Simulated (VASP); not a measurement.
# TlPt in VASP: single point with PBE

Aim: the single point of TlPt with PBE.

All numbers are computed with VASP 6.6.1; they aren't measurements. Logs are shortened: lines on timing, memory, paths and dates and some standing lists are left out, and cuts for length are marked.

### Step 1. The cell of the first run

The cell holds a disordered packing, 6 atoms: a = 5.030 Å, b = 4.608 Å, c = 6.363 Å, α = 102.50°, β = 94.09°, γ = 81.87°.

### Step 2. Single point, PBE

The input, INCAR:

```
ALGO     = Normal         # electronic algorithm
EDIFF    = 1E-6           # SCF threshold, eV
ENCUT    = 400            # plane-wave cutoff, eV
GGA      = PE             # functional
GGA_COMPAT= F            
ISIF     = 2              # what is computed and relaxed
ISMEAR   = -1             # smearing method
LASPH    = T              # aspherical terms in the spheres
LCHARG   = T              # write CHGCAR
LELF     = T              # ELF
LREAL    = F              # projectors in reciprocal space
LVHAR    = T            
LWAVE    = F              # write WAVECAR
NBANDS   = 44             # bands
NELM     = 120            # most SCF steps
PREC     = Accurate       # precision mode
SIGMA    = 0.05           # smearing width, eV
```

The input, KPOINTS:

```
k-points
0
Gamma
  3 3 3
```

The input, POSCAR:

```
TlPt
1.0
    4.9730030000      0.6918640000      0.3046640000
    0.0445520000      4.5916590000     -0.3883070000
   -0.7248690000     -0.8455930000      6.2645040000
Tl Pt
3 3
Direct
    0.0013605888      0.3746592758      0.4711569020
    0.3671070383      0.0631268156      0.0801342430
    0.7796961591      0.0124730906      0.7466356535
    0.8454115572      0.8171147486      0.2580580857
    0.1243669540      0.5406336456      0.8812234289
    0.3700144879      0.8122947875      0.4787768765
```

Potentials or basis: VASP PAW PBE potentials, release 64 (Tl_d, Pt).

Launch:

```
cat potpaw_PBE.64/Tl_d/POTCAR potpaw_PBE.64/Pt/POTCAR > POTCAR
mpirun -np 1 vasp_std > vasp.out
```

OUTCAR:

```text
EDIFF = 1E-6
   ENCUT = 400
   GGA = PE
   ISIF = 2
   ISMEAR = -1
   LASPH = T
   LREAL = F
   NELM = 120
   PREC = Accurate

 ion  position               nearest neighbor table
   1  0.001  0.375  0.471-   5 2.61   4 2.68   4 2.82   6 2.92   6 2.97   3 3.03   2 3.16   3 3.17
                             6 3.51   2 4.13
   2  0.367  0.063  0.080-   4 2.78   5 2.86   5 2.86   6 3.00   3 3.02   1 3.16   4 3.36   3 3.52
                             6 3.75   1 4.13
   3  0.780  0.012  0.747-   6 2.71   5 2.83   2 3.02   1 3.03   4 3.07   5 3.12   1 3.17   6 3.44
                             2 3.52   4 3.54
   4  0.845  0.817  0.258-   1 2.68   2 2.78   1 2.82   5 2.83   6 2.86   6 2.90   3 3.07   2 3.36
                             3 3.54
   5  0.124  0.541  0.881-   1 2.61   4 2.83   3 2.83   2 2.86   2 2.86   3 3.12   6 3.45
   6  0.370  0.812  0.479-   3 2.71   4 2.86   4 2.90   1 2.92   1 2.97   2 3.00   3 3.44   5 3.45
                             1 3.51   2 3.75

  LATTYP: Found a triclinic cell.
 ALAT       =     7.2868696723
 B/A-ratio  =     0.6324065719
 C/A-ratio  =     1.5800804769
 COS(alpha) =     0.0040067877
 COS(beta)  =     0.5784975750
 COS(gamma) =     0.7300859971

  Lattice vectors:

 A1 = (   5.0175550000,   5.2835230000,  -0.0836430000)
 A2 = (   0.0445520000,   4.5916590000,  -0.3883070000)
 A3 = (   9.2211370000,   0.5381350000,   6.8738320000)

Analysis of symmetry for initial positions (statically):
=====================================================================
 Subroutine PRICEL returns:
 Original cell was already a primitive cell.

 Routine SETGRP: Setting up the symmetry group for a
 triclinic supercell.

 Subroutine GETGRP returns: Found  1 space group operations
 (whereof  1 operations were pure point group operations)
 out of a pool of  2 trial point group operations.

The static configuration has the point symmetry C_1 .

Analysis of symmetry for dynamics (positions and initial velocities):
=====================================================================
 Subroutine PRICEL returns:
 Original cell was already a primitive cell.

 Routine SETGRP: Setting up the symmetry group for a
 triclinic supercell.

 Subroutine GETGRP returns: Found  1 space group operations
 (whereof  1 operations were pure point group operations)
 out of a pool of  2 trial point group operations.

The dynamic configuration has the point symmetry C_1 .

 Subroutine INISYM returns: Found  1 space group operations
 (whereof  1 operations are pure point group operations),
 and found     1 'primitive' translations

----------------------------------------------------------------------------------------

                                     Primitive cell

  volume of cell :     142.4171

  direct lattice vectors                    reciprocal lattice vectors
     4.973003000  0.691864000  0.304664000     0.199667870  0.000016680  0.023105924
     0.044552000  4.591659000 -0.388307000    -0.032241964  0.220298275  0.026005487
    -0.724869000 -0.845593000  6.264504000    -0.011709050  0.013654438  0.160117795

  length of vectors
     5.030134669  4.608264270  6.362740994     0.201000354  0.224158782  0.161124964

  position of ions in fractional coordinates (direct lattice)
     0.001360589  0.374659276  0.471156902
     0.367107038  0.063126816  0.080134243
     0.779696159  0.012473091  0.746635654
     0.845411557  0.817114749  0.258058086
     0.124366954  0.540633646  0.881223429
     0.370014488  0.812294788  0.478776876

  ion indices of the primitive-cell ions
   primitive index   ion index
                 1           1
                 2           2
                 3           3
                 4           4
                 5           5
                 6           6

----------------------------------------------------------------------------------------

 KPOINTS: k-points

Automatic generation of k-mesh.
 Grid dimensions read from file:
 generate k-points for:    3    3    3

 Generating k-lattice:

  Cartesian coordinates                     Fractional coordinates (reciprocal lattice)
     0.066555957  0.000005560  0.007701975     0.333333333 -0.000000000  0.000000000
    -0.010747321  0.073432758  0.008668496    -0.000000000  0.333333333  0.000000000
    -0.003903017  0.004551479  0.053372598     0.000000000  0.000000000  0.333333333

  Length of vectors
     0.067000118  0.074719594  0.053708321

  Shift w.r.t. Gamma in fractional coordinates (k-lattice)
     0.000000000  0.000000000  0.000000000

 Subroutine IBZKPT returns following result:
 ===========================================

 Found     14 irreducible k-points:

 Following reciprocal coordinates:
            Coordinates               Weight
  0.000000  0.000000  0.000000      1.000000
  0.333333 -0.000000  0.000000      2.000000
 -0.000000  0.333333  0.000000      2.000000
  0.333333  0.333333  0.000000      2.000000
 -0.333333  0.333333  0.000000      2.000000
  0.000000 -0.000000  0.333333      2.000000
  0.333333 -0.000000  0.333333      2.000000
 -0.333333 -0.000000  0.333333      2.000000
 -0.000000  0.333333  0.333333      2.000000
  0.333333  0.333333  0.333333      2.000000
 -0.333333  0.333333  0.333333      2.000000
  0.000000 -0.333333  0.333333      2.000000
  0.333333 -0.333333  0.333333      2.000000
 -0.333333 -0.333333  0.333333      2.000000
   k-points           NKPTS =     14   k-points in BZ     NKDIM =     14   number of bands    NBANDS=     44
   number of dos      NEDOS =    301   number of ions     NIONS =      6
   total plane-waves  NPLWV =  45360
   dimension x,y,z NGX =    36 NGY =   30 NGZ =   42
   dimension x,y,z NGXF=    72 NGYF=   60 NGZF=   84
   ions per type =               3   3
   NGX,Y,Z   is equivalent  to a cutoff of  11.90, 10.82, 10.97 a.u.
   NGXF,Y,Z  is equivalent  to a cutoff of  23.80, 21.65, 21.95 a.u.
 SYSTEM =  unknown system
   PREC   = accura    normal or accurate (medium, high low for compatibility)
   ISTART =      0    job   : 0-new  1-cont  2-samecut
   ICHARG =      2    charge: 1-file 2-atom 10-const
   ISPIN  =      1    spin polarized calculation?
   LNONCOLLINEAR =      F non collinear calculations
   LSORBIT =      F    spin-orbit coupling
   LASPH  =      T    aspherical Exc in radial PAW
   ENCUT  =  400.0 eV  29.40 Ry    5.42 a.u.   8.20  7.51 10.38*2*pi/ulx,y,z
   NELM   =    120;   NELMIN=  2; NELMDL= -5     # of ELM steps
   EDIFF  = 0.1E-05   stopping-criterion for ELM
   LREAL  =      F    real-space projection
   EDIFFG = 0.1E-04   stopping-criterion for IOM
   NSW    =      0    number of steps for IOM
   IBRION =     -1    ionic relax: 0-MD 1-quasi-New 2-CG
   NFREE  =      0    steps in history (QN), initial steepest desc. (CG)
   ISIF   =      2    stress and relaxation
   ISYM   =      2    0-nonsym 1-usesym 2-fastsym
   POTIM  = 0.5000    time-step for ionic-motion
   TEBEG  =    0.0;   TEEND  =   0.0 temperature during run
   PSTRESS=    0.0 pullay stress
   NELECT =      69.0000    total number of electrons
   NUPDOWN=      -1.0000    fix difference up-down
   EMIN   =  10.00;   EMAX   =-10.00  energy-range for DOS
   EFERMI =   0.00;   METHOD = LEGACY
   ISMEAR =    -1;   SIGMA  =   0.05  broadening in eV -4-tet -1-fermi 0-gaus
   EFERMI_NEDOS =   21; number of points for ismear=-14 and -15
   IALGO  =     38    algorithm
   IMIX   =      4    mixing-type and parameters
     AMIX     =   0.40;   BMIX     =  1.00
     AMIX_MAG =   1.60;   BMIX_MAG =  1.00
  volume/ion in A,a.u.               =      23.74       160.18
  Fermi-wavevector in a.u.,A,eV,Ry     =   1.285791  2.429793 22.493959  1.653259
  Thomas-Fermi vector in A             =   2.417904
   LORBIT       =      0    0 simple, 1 ext, 2 COOP (PROOUT), +10 PAW based schemes
   GGA     = PE    functional components
   LHFCALC =     F    Hartree Fock is set to
   AEXX    =    0.0000 exact exchange contribution
   IVDW    =     0    specifies the selected vdW correction
   LEPSILON=     F    determine dielectric tensor
   LRPA    =     F    only Hartree local field effects (RPA)
 non-spin polarized calculation
  energy-cutoff  :      400.00
  volume of cell :      142.42
 maximum number of plane-waves:      2603
 NGX is ok and might be reduce to    36

 number of electron      69.0000000 magnetization

 Free energy of the ion-electron system (eV)
  ---------------------------------------------------
  ext. energy  EPLUGINS =         0.00000000
  ---------------------------------------------------
  free energy    TOTEN  =       -23.26444243 eV

  energy without entropy =      -23.24281544  energy(sigma->0) =      -23.25362893

 E-fermi :   6.6378     XC(G=0): -10.8120

 val. band max:        6.5411467839   @ k =   0.0000  -0.0000   0.3333
 cond. band min:       6.6589676447   @ k =   0.0000  -0.3333   0.3333
 fundamental gap:      0.1178208608
 Fermi energy:         6.6378128608

 k-point     1 :       0.0000    0.0000    0.0000
  band No.  band energies     occupation
      1      -5.1797      2.00000
      2      -5.1161      2.00000
      3      -5.0569      2.00000
      4      -4.8969      2.00000
      5      -4.8624      2.00000
      6      -4.7989      2.00000
[... 36 lines left out ...]
     43      13.0437      0.00000
     44      13.1813      0.00000

 k-point     2 :       0.3333   -0.0000    0.0000
  band No.  band energies     occupation
      1      -5.2513      2.00000
      2      -5.1049      2.00000
      3      -4.9610      2.00000
      4      -4.8950      2.00000
      5      -4.8512      2.00000
      6      -4.7442      2.00000
[... 36 lines left out ...]
     43      12.6416      0.00000
     44      13.1385      0.00000

 k-point     3 :      -0.0000    0.3333    0.0000
  band No.  band energies     occupation
      1      -5.1487      2.00000
      2      -5.0675      2.00000
      3      -4.9770      2.00000
      4      -4.9446      2.00000
      5      -4.8940      2.00000
      6      -4.8190      2.00000
[... 506 lines left out ...]
     43      14.0364      0.00000
     44      14.6819      0.00000

 k-point    14 :      -0.3333   -0.3333    0.3333
  band No.  band energies     occupation
      1      -5.2100      2.00000
      2      -5.0067      2.00000
      3      -4.9584      2.00000
      4      -4.9095      2.00000
      5      -4.8923      2.00000
      6      -4.7714      2.00000
[... 36 lines left out ...]
     43      14.0977      0.00000
     44      14.3453      0.00000

------------------------ aborting loop because EDIFF is reached ----------------------------------------

  FORCE on cell =-STRESS in cart. coord.  units (eV):
  Direction    XX          YY          ZZ          XY          YZ          ZX
  --------------------------------------------------------------------------------------
  -------------------------------------------------------------------------------------
  Total       -1.2809972     -0.5311708      1.9317116     -0.7536042      0.0206518     -0.4347885
  in kB      -14.4110841     -5.9756155     21.7315533     -8.4779681      0.2323311     -4.8913251
  external PRESSURE =       0.4482846 kB  Pullay stress =       0.0000000 kB

 VOLUME and BASIS-vectors are now :
 -----------------------------------------------------------------------------
  energy-cutoff  :      400.00
  volume of cell :      142.42
      direct lattice vectors                 reciprocal lattice vectors
     4.973003000  0.691864000  0.304664000     0.199667870  0.000016680  0.023105924
     0.044552000  4.591659000 -0.388307000    -0.032241964  0.220298275  0.026005487
    -0.724869000 -0.845593000  6.264504000    -0.011709050  0.013654438  0.160117795

 POSITION                                       TOTAL-FORCE (eV/Angst)
 -----------------------------------------------------------------------------------
     -0.31807      1.32284      2.80650         0.370902     -0.432348     -0.985137
      1.77035      0.47608      0.58933        -0.112291      0.022888      0.117892
      3.33677     -0.03463      4.91000         0.056528      0.242149      0.448145
      4.05358      4.11861      1.55688         0.105040      0.122759     -0.306350
      0.00379      1.82329      5.34839        -0.311396      0.002102      1.284987
      1.52922      3.58093      2.79661        -0.108783      0.042451     -0.559536
 -----------------------------------------------------------------------------------
    total drift:                                0.000819     -0.000357     -0.000340

  FREE ENERGIE OF THE ION-ELECTRON SYSTEM (eV)
  ---------------------------------------------------
  free  energy   TOTEN  =       -23.2644424276 eV

  energy  without entropy=      -23.2428154390  energy(sigma->0) =      -23.25362893
```

It took 1.8 min on 1 thread of Intel Xeon (Emerald Rapids), shared host; peak memory 0.22 GiB.

What came out:

| Item | Value |
| --- | --- |
| Free energy | -23.2644 eV |
| Pressure | 0.0 GPa |
| Largest force | 1.322 eV/Å |
| Band gap on the k mesh | zero (an odd number of electrons rules out a gap without spin polarisation) |

Forces in eV/Å, atoms in the order of the input:
```
Tl   0.371 -0.432 -0.985
Tl  -0.112  0.023  0.118
Tl   0.057  0.242  0.448
Pt   0.105  0.123 -0.306
Pt  -0.311  0.002  1.285
Pt  -0.109  0.042 -0.560
```

Caveat: the k points lie up to 0.47 Å⁻¹ apart, too coarse for converged energies and pressures of a metal; spin-orbit coupling is left out, which moves the levels of the heavy elements.

The gap in the log of VASP goes by the Fermi energy; the results here count the filled bands.